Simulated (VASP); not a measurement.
# OsRuC4N4 (P-43m) in VASP: relaxation of cell and atoms with PBE

Aim: the relaxation of cell and atoms of OsRuC4N4 with PBE.

Program: VASP 6.6.1. These are calculated values, not measurements. Logs are shortened: lines on timing, memory, paths and dates and some standing lists are left out, and cuts for length are marked.

### 1 The cell of the first run

Symmetry: P-43m, No. 215, cubic system. The conventional cell has a = 5.774 Å, b = 5.774 Å, c = 5.774 Å, α = 90.00°, β = 90.00°, γ = 90.00°. Within 2.5 Å of Ru (site symmetry -43m) lie 4 N at 1.89 Å. Os (site symmetry -43m) has 4 C at 1.90 Å within 2.5 Å. C (site symmetry 3m) has 1 N at 1.21 Å within 1.6 Å. N (site symmetry 3m) has 1 C at 1.21 Å within 1.6 Å.

### 2 Relaxation of cell and atoms, PBE

File INCAR:

```
SYSTEM = OsRuC4N4
ALGO     = Normal         ! electronic algorithm
EDIFF    = 1E-7           ! SCF threshold, eV
EDIFFG   = -0.01          ! ionic threshold
ENCUT    = 600            ! plane-wave cutoff, eV
GGA      = PE             ! functional
IBRION   = 2              ! ionic algorithm
ISIF     = 3              ! what is computed and relaxed
ISMEAR   = 0              ! smearing method
LASPH    = .TRUE.         ! aspherical terms in the spheres
LCHARG   = .FALSE.        ! write CHGCAR
LREAL    = .FALSE.        ! projectors in reciprocal space
LWAVE    = .FALSE.        ! write WAVECAR
NELM     = 80             ! most SCF steps
NSW      = 100            ! ionic steps
PREC     = Accurate       ! precision mode
SIGMA    = 0.1            ! smearing width, eV
```

File KPOINTS:

```
k-points
0
G
  8 8 8
  0 0 0
```

File POSCAR:

```
OsRuC4N4
1.0
    5.7743411771      0.0000000000      0.0000000000
    0.0000000000      5.7743411771      0.0000000000
    0.0000000000      0.0000000000      5.7743411771
Ru Os C N
1 1 4 4
Direct
    0.5000000000      0.5000000000      0.5000000000
    0.0000000000      0.0000000000      0.0000000000
    0.1902039678      0.1902039678      0.1902039678
    0.1902039678      0.8097960322      0.8097960322
    0.8097960322      0.1902039678      0.8097960322
    0.8097960322      0.8097960322      0.1902039678
    0.3108783162      0.3108783162      0.3108783162
    0.3108783162      0.6891216838      0.6891216838
    0.6891216838      0.3108783162      0.6891216838
    0.6891216838      0.6891216838      0.3108783162
```

Potentials or basis: VASP PAW PBE potentials, release 64 (Ru_pv, Os, C, N).

Launch:

```sh
$ cat potpaw_PBE.64/Ru_pv/POTCAR potpaw_PBE.64/Os/POTCAR potpaw_PBE.64/C/POTCAR potpaw_PBE.64/N/POTCAR > POTCAR
$ mpirun -np 1 vasp_std > vasp.out
```

OUTCAR:

```text
SYSTEM = OsRuC4N4
   EDIFF = 1E-7
   EDIFFG = -0.01
   ENCUT = 600
   GGA = PE
   IBRION = 2
   ISIF = 3
   ISMEAR = 0
   LASPH = .TRUE.
   LREAL = .FALSE.
   NELM = 80
   NSW = 100
   PREC = Accurate

 ion  position               nearest neighbor table
   1  0.500  0.500  0.500-   7 1.89   8 1.89   9 1.89  10 1.89
   2  0.000  0.000  0.000-   3 1.90   4 1.90   5 1.90   6 1.90
   3  0.190  0.190  0.190-   7 1.21   2 1.90
   4  0.190  0.810  0.810-   8 1.21   2 1.90
   5  0.810  0.190  0.810-   9 1.21   2 1.90
   6  0.810  0.810  0.190-  10 1.21   2 1.90
   7  0.311  0.311  0.311-   3 1.21   1 1.89
   8  0.311  0.689  0.689-   4 1.21   1 1.89
   9  0.689  0.311  0.689-   5 1.21   1 1.89
  10  0.689  0.689  0.311-   6 1.21   1 1.89

  LATTYP: Found a simple cubic cell.
 ALAT       =     5.7743411771

  Lattice vectors:

 A1 = (   5.7743411771,   0.0000000000,   0.0000000000)
 A2 = (   0.0000000000,   5.7743411771,   0.0000000000)
 A3 = (   0.0000000000,   0.0000000000,   5.7743411771)

Analysis of symmetry for initial positions (statically):
=====================================================================
 Subroutine PRICEL returns:
 Original cell was already a primitive cell.

 Routine SETGRP: Setting up the symmetry group for a
 simple cubic supercell.

 Subroutine GETGRP returns: Found 24 space group operations
 (whereof 24 operations were pure point group operations)
 out of a pool of 48 trial point group operations.

The static configuration has the point symmetry T_d .

Analysis of symmetry for dynamics (positions and initial velocities):
=====================================================================
 Subroutine PRICEL returns:
 Original cell was already a primitive cell.

 Routine SETGRP: Setting up the symmetry group for a
 simple cubic supercell.

 Subroutine GETGRP returns: Found 24 space group operations
 (whereof 24 operations were pure point group operations)
 out of a pool of 48 trial point group operations.

The dynamic configuration has the point symmetry T_d .

 Subroutine INISYM returns: Found 24 space group operations
 (whereof 24 operations are pure point group operations),
 and found     1 'primitive' translations

----------------------------------------------------------------------------------------

                                     Primitive cell

  volume of cell :     192.5340

  direct lattice vectors                    reciprocal lattice vectors
     5.774341177  0.000000000  0.000000000     0.173179930  0.000000000  0.000000000
     0.000000000  5.774341177  0.000000000     0.000000000  0.173179930  0.000000000
[... 109 lines left out ...]
   POTIM  = 0.5000    time-step for ionic-motion
   TEBEG  =    0.0;   TEEND  =   0.0 temperature during run
   PSTRESS=    0.0 pullay stress
   NELECT =      58.0000    total number of electrons
   NUPDOWN=      -1.0000    fix difference up-down
   EMIN   =  10.00;   EMAX   =-10.00  energy-range for DOS
   EFERMI =   0.00;   METHOD = LEGACY
   ISMEAR =     0;   SIGMA  =   0.10  broadening in eV -4-tet -1-fermi 0-gaus
   EFERMI_NEDOS =   21; number of points for ismear=-14 and -15
   IALGO  =     38    algorithm
   IMIX   =      4    mixing-type and parameters
     AMIX     =   0.40;   BMIX     =  1.00
     AMIX_MAG =   1.60;   BMIX_MAG =  1.00
  volume/ion in A,a.u.               =      19.25       129.93
  Fermi-wavevector in a.u.,A,eV,Ry     =   1.097442  2.073865 16.386581  1.204380
  Thomas-Fermi vector in A             =   2.233802
   LORBIT       =      0    0 simple, 1 ext, 2 COOP (PROOUT), +10 PAW based schemes
   GGA     = PE    functional components
   LHFCALC =     F    Hartree Fock is set to
   AEXX    =    0.0000 exact exchange contribution
   IVDW    =     0    specifies the selected vdW correction
   LEPSILON=     F    determine dielectric tensor
   LRPA    =     F    only Hartree local field effects (RPA)
 conjugate gradient relaxation of ions
 non-spin polarized calculation
 Gauss-broadening in eV      SIGMA  =   0.10
  energy-cutoff  :      600.00
  volume of cell :      192.53
 maximum number of plane-waves:      6488
 NGX is ok and might be reduce to    48

--------------------------------------- Ionic step        1  -------------------------------------------

 number of electron      57.9999999 magnetization

 Free energy of the ion-electron system (eV)
  ---------------------------------------------------
  ext. energy  EPLUGINS =         0.00000000
  ---------------------------------------------------
  free energy    TOTEN  =       -83.95673459 eV

  energy without entropy =      -83.93987336  energy(sigma->0) =      -83.94830398

------------------------ aborting loop because EDIFF is reached ----------------------------------------

  FORCE on cell =-STRESS in cart. coord.  units (eV):
  Direction    XX          YY          ZZ          XY          YZ          ZX
  --------------------------------------------------------------------------------------
  -------------------------------------------------------------------------------------
  Total        0.2310977      0.2310977      0.2310977      0.0000000      0.0000000      0.0000000
  in kB        1.9230866      1.9230866      1.9230866      0.0000000      0.0000000      0.0000000
  external PRESSURE =       1.9230866 kB  Pullay stress =       0.0000000 kB
[... 163 lines left out ...]
--------------------------------------- Ionic step        5  -------------------------------------------

 number of electron      57.9999998 magnetization

 Free energy of the ion-electron system (eV)
  ---------------------------------------------------
  ext. energy  EPLUGINS =         0.00000000
  ---------------------------------------------------
  free energy    TOTEN  =       -83.95821619 eV

  energy without entropy =      -83.94129127  energy(sigma->0) =      -83.94975373

 E-fermi :   0.5062     XC(G=0):  -7.8108

 val. band max:        0.4945936696   @ k =   0.1250   0.1250   0.0000
 cond. band min:       0.5331495672   @ k =   0.3750   0.3750   0.0000
 fundamental gap:      0.0385558976
 Fermi energy:         0.5061691762

 k-point     1 :       0.0000    0.0000    0.0000
  band No.  band energies     occupation
      1     -43.5917      2.00000
      2     -43.5917      2.00000
      3     -43.5917      2.00000
      4     -17.9242      2.00000
      5     -17.7526      2.00000
      6     -17.7526      2.00000
[... 901 lines left out ...]
     34       4.6162      0.00000
     35       4.6732      0.00000

 [... further k-points ...]
[... 5 lines left out ...]
  --------------------------------------------------------------------------------------
  -------------------------------------------------------------------------------------
  Total       -0.0836754     -0.0836754     -0.0836754      0.0000000     -0.0000000      0.0000000
  in kB       -0.6955882     -0.6955882     -0.6955882      0.0000000     -0.0000000      0.0000000
  external PRESSURE =      -0.6955882 kB  Pullay stress =       0.0000000 kB
[... 25 lines left out ...]
  FREE ENERGIE OF THE ION-ELECTRON SYSTEM (eV)
  ---------------------------------------------------
  free  energy   TOTEN  =       -83.9582161889 eV

  energy  without entropy=      -83.9412912710  energy(sigma->0) =      -83.94975373

 reached required accuracy - stopping structural energy minimisation
```

OSZICAR:

```text
N       E                     dE             d eps       ncg     rms          rms(c)
DAV:   1     0.451470374137E+03    0.45147E+03   -0.31864E+04  2754   0.165E+03
[... 58 lines left out ...]
DAV:   2    -0.839585088346E+02   -0.28258E-03   -0.38751E-03  2941   0.413E-01    0.194E-01
DAV:   3    -0.839582261170E+02    0.28272E-03   -0.18568E-03  3271   0.216E-01    0.133E-01
DAV:   4    -0.839582218230E+02    0.42940E-05   -0.35058E-05  2620   0.358E-02    0.123E-01
DAV:   5    -0.839582213382E+02    0.48482E-06   -0.61024E-05  3488   0.453E-02    0.412E-02
DAV:   6    -0.839582171320E+02    0.42062E-05   -0.20215E-05  3788   0.237E-02    0.121E-02
DAV:   7    -0.839582165456E+02    0.58639E-06   -0.28342E-06  2833   0.106E-02    0.769E-03
DAV:   8    -0.839582161333E+02    0.41223E-06   -0.13441E-06  2970   0.641E-03    0.317E-03
DAV:   9    -0.839582161889E+02   -0.55569E-07   -0.99932E-07  3205   0.554E-03
   5 F= -.83958216E+02 E0= -.83949754E+02  d E =-.812505E-03
```

CONTCAR:

```text
OsRuC4N4
   1.00000000000000
     5.7763310403802217   -0.0000000000000000   -0.0000000000000000
     0.0000000000000000    5.7763310403802217   -0.0000000000000000
     0.0000000000000000   -0.0000000000000000    5.7763310403802217
  Ru              Os              C               N
     1     1     4     4
Direct
     0.5000000000000000    0.5000000000000000    0.5000000000000000
     0.0000000000000000    0.0000000000000000    0.0000000000000000
     0.1904911642773154    0.1904911642773154    0.1904911642773154
     0.1904911642773154    0.8095088357226847    0.8095088357226847
     0.8095088357226847    0.1904911642773154    0.8095088357226847
     0.8095088357226847    0.8095088357226847    0.1904911642773154
     0.3112677333389167    0.3112677333389167    0.3112677333389167
     0.3112677333389167    0.6887322666610834    0.6887322666610834
     0.6887322666610834    0.3112677333389167    0.6887322666610834
     0.6887322666610834    0.6887322666610834    0.3112677333389167

  0.00000000E+00  0.00000000E+00  0.00000000E+00
  0.00000000E+00  0.00000000E+00  0.00000000E+00
  0.00000000E+00  0.00000000E+00  0.00000000E+00
  0.00000000E+00  0.00000000E+00  0.00000000E+00
  0.00000000E+00  0.00000000E+00  0.00000000E+00
  0.00000000E+00  0.00000000E+00  0.00000000E+00
  0.00000000E+00  0.00000000E+00  0.00000000E+00
  0.00000000E+00  0.00000000E+00  0.00000000E+00
  0.00000000E+00  0.00000000E+00  0.00000000E+00
  0.00000000E+00  0.00000000E+00  0.00000000E+00
```

Run time: 28 min. Hardware: 1 thread of Intel Xeon Platinum 8375C at 2.90GHz (Ice Lake), shared host; peak memory 0.55 GiB.

What came out:

```yaml
Free_energy: -83.9582 eV
Relaxed_volume: 19.27 Å³/atom
Relaxed_cell: a = 5.776 Å, b = 5.776 Å, c = 5.776 Å, α = 90.00°, β = 90.00°, γ = 90.00°
Space_group_after_relaxing_to_0.1_Å: P-43m (No. 215)
Energy_gained_by_relaxing: 0.1 meV/atom
Ionic_steps: 5
Pressure_after_relaxing: -0.1 GPa
Largest_force_after_relaxing: 0.006 eV/Å
Band_gap_on_the_k_mesh: zero (bands 29 and 30 overlap by 0.65 eV)
```

Forces on the atoms (eV/Å):
```
Ru   0.000  0.000  0.000
Os   0.000  0.000  0.000
C    0.000  0.000  0.000
C    0.000  0.000  0.000
C    0.000  0.000  0.000
C    0.000  0.000  0.000
N    0.003  0.003  0.003
N    0.003 -0.003 -0.003
N   -0.003  0.003 -0.003
N   -0.003 -0.003  0.003
```

The path:
```csv
step,energy change (eV),largest force (eV/Å),pressure (GPa),volume (Å³)
1,0.0000,0.1858,0.19,192.53
2,0.0129,0.7461,-1.03,193.18
3,-0.0007,0.1289,-0.03,192.65
4,-0.0011,0.0861,-0.09,192.79
5,-0.0015,0.0057,-0.07,192.73
```

Final structure:
```
Ru Os C N
1.0
     5.77633    0.00000    0.00000
     0.00000    5.77633    0.00000
     0.00000    0.00000    5.77633
Ru Os C N
1 1 4 4
Direct
  0.50000 0.50000 0.50000
  0.00000 0.00000 0.00000
  0.19049 0.19049 0.19049
  0.19049 0.80951 0.80951
  0.80951 0.19049 0.80951
  0.80951 0.80951 0.19049
  0.31127 0.31127 0.31127
  0.31127 0.68873 0.68873
  0.68873 0.31127 0.68873
  0.68873 0.68873 0.31127
```

Caveat: spin-orbit coupling is left out, which moves the levels of the heavy elements.

The gap in the log of VASP goes by the Fermi energy; the results here count the filled bands.